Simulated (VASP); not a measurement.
# Fe (Im-3m) in VASP: notebook

Runs on Fe. Level: PBE. Tasks: single point.

Everything below comes from runs of VASP 6.6.1. Logs are shortened: lines on timing, memory, paths and dates and some standing lists are left out, and cuts for length are marked.

## Step 1: The cell of the first run

The structure is cubic, space group Im-3m (No. 229). Conventional cell: a = 2.831 Å, b = 2.831 Å, c = 2.831 Å, α = 90.00°, β = 90.00°, γ = 90.00°. Within 3.2 Å of Fe (site symmetry m-3m) lie 14 Fe at 2.45 to 2.83 Å.

## Step 2: Single point, PBE

The input, INCAR:

```
PREC = Accurate
ENCUT = 520
EDIFF = 1E-7
ISMEAR = 0
SIGMA = 0.05
LREAL = F
LASPH = T
NELM = 60
ALGO = Fast
ISIF = 2
LWAVE = F
LCHARG = F
GGA = PE
NBANDS = 10
```

The input, KPOINTS:

```
Automatic mesh
0
Gamma
  22 22 22
```

The input, POSCAR:

```
Fe
1.0
   -1.4155932729      1.4155932729      1.4155932729
    1.4155932729     -1.4155932729      1.4155932729
    1.4155932729      1.4155932729     -1.4155932729
Fe
1
Direct
    0.0000000000      0.0000000000      0.0000000000
```

Potentials or basis: VASP PAW PBE potentials, release 64 (Fe).

Command:

```sh
cat potpaw_PBE.64/Fe/POTCAR > POTCAR
mpirun -np 1 vasp_std > vasp.out
```

OUTCAR:

```text
PREC = Accurate
   ENCUT = 520
   EDIFF = 1E-7
   ISMEAR = 0
   LREAL = F
   LASPH = T
   NELM = 60
   ISIF = 2
   GGA = PE

 ion  position               nearest neighbor table
   1  0.000  0.000  0.000-

  LATTYP: Found a body centered cubic cell.
 ALAT       =     2.8311865458

  Lattice vectors:

 A1 = (  -1.4155932729,   1.4155932729,   1.4155932729)
 A2 = (   1.4155932729,  -1.4155932729,   1.4155932729)
 A3 = (   1.4155932729,   1.4155932729,  -1.4155932729)

Analysis of symmetry for initial positions (statically):
=====================================================================
 Subroutine PRICEL returns:
 Original cell was already a primitive cell.

 Routine SETGRP: Setting up the symmetry group for a
 body centered cubic supercell.

 Subroutine GETGRP returns: Found 48 space group operations
 (whereof 48 operations were pure point group operations)
 out of a pool of 48 trial point group operations.

The static configuration has the point symmetry O_h .

Analysis of symmetry for dynamics (positions and initial velocities):
=====================================================================
 Subroutine PRICEL returns:
 Original cell was already a primitive cell.

 Routine SETGRP: Setting up the symmetry group for a
 body centered cubic supercell.

 Subroutine GETGRP returns: Found 48 space group operations
 (whereof 48 operations were pure point group operations)
 out of a pool of 48 trial point group operations.

The dynamic configuration has the point symmetry O_h .

 Subroutine INISYM returns: Found 48 space group operations
 (whereof 48 operations are pure point group operations),
 and found     1 'primitive' translations

----------------------------------------------------------------------------------------

                                     Primitive cell

  volume of cell :      11.3469

  direct lattice vectors                    reciprocal lattice vectors
    -1.415593273  1.415593273  1.415593273     0.000000000  0.353208799  0.353208799
     1.415593273 -1.415593273  1.415593273     0.353208799  0.000000000  0.353208799
     1.415593273  1.415593273 -1.415593273     0.353208799  0.353208799  0.000000000

  length of vectors
     2.451879472  2.451879472  2.451879472     0.499512674  0.499512674  0.499512674

  position of ions in fractional coordinates (direct lattice)
     0.000000000  0.000000000  0.000000000

[... 73 lines left out ...]
   ENCUT  =  520.0 eV  38.22 Ry    6.18 a.u.   4.56  4.56  4.56*2*pi/ulx,y,z
   NELM   =     60;   NELMIN=  2; NELMDL= -5     # of ELM steps
   EDIFF  = 0.1E-06   stopping-criterion for ELM
   LREAL  =      F    real-space projection
   EDIFFG = 0.1E-05   stopping-criterion for IOM
   NSW    =      0    number of steps for IOM
   IBRION =     -1    ionic relax: 0-MD 1-quasi-New 2-CG
   NFREE  =      0    steps in history (QN), initial steepest desc. (CG)
   ISIF   =      2    stress and relaxation
   ISYM   =      2    0-nonsym 1-usesym 2-fastsym
   POTIM  = 0.5000    time-step for ionic-motion
   TEBEG  =    0.0;   TEEND  =   0.0 temperature during run
   PSTRESS=    0.0 pullay stress
   NELECT =       8.0000    total number of electrons
   NUPDOWN=      -1.0000    fix difference up-down
   EMIN   =  10.00;   EMAX   =-10.00  energy-range for DOS
   EFERMI =   0.00;   METHOD = LEGACY
   ISMEAR =     0;   SIGMA  =   0.05  broadening in eV -4-tet -1-fermi 0-gaus
   EFERMI_NEDOS =   21; number of points for ismear=-14 and -15
   IALGO  =     68    algorithm
   IMIX   =      4    mixing-type and parameters
     AMIX     =   0.40;   BMIX     =  1.00
     AMIX_MAG =   1.60;   BMIX_MAG =  1.00
  volume/ion in A,a.u.               =      11.35        76.57
  Fermi-wavevector in a.u.,A,eV,Ry     =   1.457068  2.753458 28.885791  2.123046
  Thomas-Fermi vector in A             =   2.573912
   LORBIT       =      0    0 simple, 1 ext, 2 COOP (PROOUT), +10 PAW based schemes
   GGA     = PE    functional components
   LHFCALC =     F    Hartree Fock is set to
   AEXX    =    0.0000 exact exchange contribution
   IVDW    =     0    specifies the selected vdW correction
   LEPSILON=     F    determine dielectric tensor
   LRPA    =     F    only Hartree local field effects (RPA)
 non-spin polarized calculation
 RMM-DIIS sequential band-by-band and
 Gauss-broadening in eV      SIGMA  =   0.05
  energy-cutoff  :      520.00
  volume of cell :       11.35
 maximum number of plane-waves:       321
   NGX =  9   NGY =  9   NGZ =  9

 number of electron       8.0000009 magnetization

 Free energy of the ion-electron system (eV)
  ---------------------------------------------------
  ext. energy  EPLUGINS =         0.00000000
  ---------------------------------------------------
  free energy    TOTEN  =        -7.71287441 eV

  energy without entropy =       -7.70830333  energy(sigma->0) =       -7.71058887

 E-fermi :   5.8886     XC(G=0): -13.1693

 val. band max:        5.8861530718   @ k =   0.1364   0.0455   0.0000
 cond. band min:       5.8903005372   @ k =   0.1818   0.0455   0.0455
 fundamental gap:      0.0041474654
 Fermi energy:         5.8885535190

 k-point     1 :       0.0000    0.0000    0.0000
  band No.  band energies     occupation
      1      -2.5411      2.00000
      2       4.2826      2.00000
      3       4.2826      2.00000
      4       4.2826      2.00000
      5       5.8437      1.79570
      6       5.8437      1.79568
      7      30.7586      0.00000
      8      30.7586      0.00000
      9      30.7586      0.00000
     10      36.0057      0.00000
[... 287 lines left out ...]
 k-point    24 :       0.1364    0.0909    0.0000
  band No.  band energies     occupation
      1      -1.0012      2.00000
      2       3.9295      2.00000
      3       4.0396      2.00000
      4       5.1808      2.00000
      5       5.5340      2.00000
      6       5.9320      0.21956
      7      25.0151      0.00000
      8      26.6964      0.00000
      9      30.7859      0.00000
     10      31.2516      0.00000

 [... further k-points ...]
[... 5 lines left out ...]
  --------------------------------------------------------------------------------------
  -------------------------------------------------------------------------------------
  Total       -1.2719817     -1.2719817     -1.2719817     -0.0000000      0.0000000     -0.0000000
  in kB     -179.6039973   -179.6039973   -179.6039973     -0.0000000      0.0000000     -0.0000000
  external PRESSURE =    -179.6039973 kB  Pullay stress =       0.0000000 kB

 VOLUME and BASIS-vectors are now :
 -----------------------------------------------------------------------------
  energy-cutoff  :      520.00
  volume of cell :       11.35
      direct lattice vectors                 reciprocal lattice vectors
    -1.415593273  1.415593273  1.415593273     0.000000000  0.353208799  0.353208799
     1.415593273 -1.415593273  1.415593273     0.353208799  0.000000000  0.353208799
     1.415593273  1.415593273 -1.415593273     0.353208799  0.353208799  0.000000000

 POSITION                                       TOTAL-FORCE (eV/Angst)
 -----------------------------------------------------------------------------------
      0.00000      0.00000      0.00000        -0.000000      0.000000      0.000000
 -----------------------------------------------------------------------------------
    total drift:                                0.000000      0.000000      0.000000

  FREE ENERGIE OF THE ION-ELECTRON SYSTEM (eV)
  ---------------------------------------------------
  free  energy   TOTEN  =        -7.7128744131 eV

  energy  without entropy=       -7.7083033331  energy(sigma->0) =       -7.71058887
```

Wall time 15 s (1 thread of Intel Xeon 6975P-C (Granite Rapids), shared host); peak memory 0.14 GiB.

Results:

| Quantity | Value |
| --- | --- |
| Free energy | -7.7129 eV |
| Pressure | -18.0 GPa |
| Band gap on the k mesh | zero (band 4 reaches 6.80 eV, above the bottom of band 5 at 4.93 eV) |

Caveat: the run has no spin polarisation. Spin polarisation is off, so any magnetic state and its effect on volume and gap are missing.

## Step 3: Single point, PBE, collinear spin, ferromagnetic start

This run uses another cell than the first one: it holds 2 atoms, not 1.

The input, INCAR:

```
SYSTEM = Fe
PREC = Accurate
ENCUT = 520
EDIFF = 1E-7
ISMEAR = 0
SIGMA = 0.05
LREAL = .False.
LASPH = .True.
NELM = 150
ALGO = Normal
ISIF = 2
LWAVE = .False.
LCHARG = .True.
ISPIN = 2
MAGMOM = 2.5 2.5
LORBIT = 11
LMAXMIX = 4
GGA = PE
LELF = .True.
LVHAR = .True.
NBANDS = 19
```

The input, KPOINTS:

```
regular mesh
0
Gamma
  12 12 12
  0 0 0
```

The input, POSCAR:

```
Fe
1.0
    2.8311865458      0.0000000000      0.0000000000
    0.0000000000      2.8311865458      0.0000000000
    0.0000000000      0.0000000000      2.8311865458
Fe
2
Direct
    0.0000000000      0.0000000000      0.0000000000
    0.5000000000      0.5000000000      0.5000000000
```

Potentials or basis: VASP PAW PBE potentials, release 64 (Fe).

Command:

```sh
cat potpaw_PBE.64/Fe/POTCAR > POTCAR
mpirun -np 1 vasp_std > vasp.out
```

Run time: 25 s. Hardware: 1 thread of Intel Xeon 6975P-C (Granite Rapids), shared host; peak memory 0.18 GiB.

It converged, with:

| Quantity | Value |
| --- | --- |
| Free energy | -16.4872 eV |
| Pressure | -0.6 GPa |
| Net moment | 4.32 μB per cell |
| Site moments | Fe +2.16 μB |
| Valence electrons inside the program's atomic spheres | Fe 7.27 |

Levels at points of the mesh, in eV from the Fermi level:
Spin up:
| k point | band 8 | band 9 | band 10 | band 11 | band 12 | band 13 |
| --- | --- | --- | --- | --- | --- | --- |
| (0.00, 0.00, 0.00) | -1.10 | 0.11 | 0.11 | 0.11 | 9.94 | 9.94 |
| (0.50, 0.00, 0.00) | -1.86 | -1.12 | -1.12 | 0.21 | 0.21 | 17.10 |
| (0.50, 0.50, 0.00) | -0.91 | 0.38 | 0.38 | 0.51 | 0.51 | 7.36 |
| (0.50, 0.50, 0.50) | -0.88 | -0.88 | -0.88 | 8.64 | 8.64 | 8.64 |
Spin down:
```tsv
k point	band 2	band 3	band 4	band 5	band 6	band 7	band 8	band 9	band 10	band 11
(0.00, 0.00, 0.00)	-3.06	-3.06	-0.43	-0.43	-0.43	1.63	1.63	2.26	2.26	2.26
(0.50, 0.00, 0.00)	-4.08	-0.80	-0.80	-0.05	-0.05	-0.05	-0.05	0.88	0.88	2.55
(0.50, 0.50, 0.00)	-3.67	-1.71	-1.71	0.61	0.61	1.48	1.48	1.89	1.89	2.56
(0.50, 0.50, 0.50)	-1.87	-1.87	-1.87	-1.87	-1.87	1.93	1.93	1.93	1.93	9.50
```
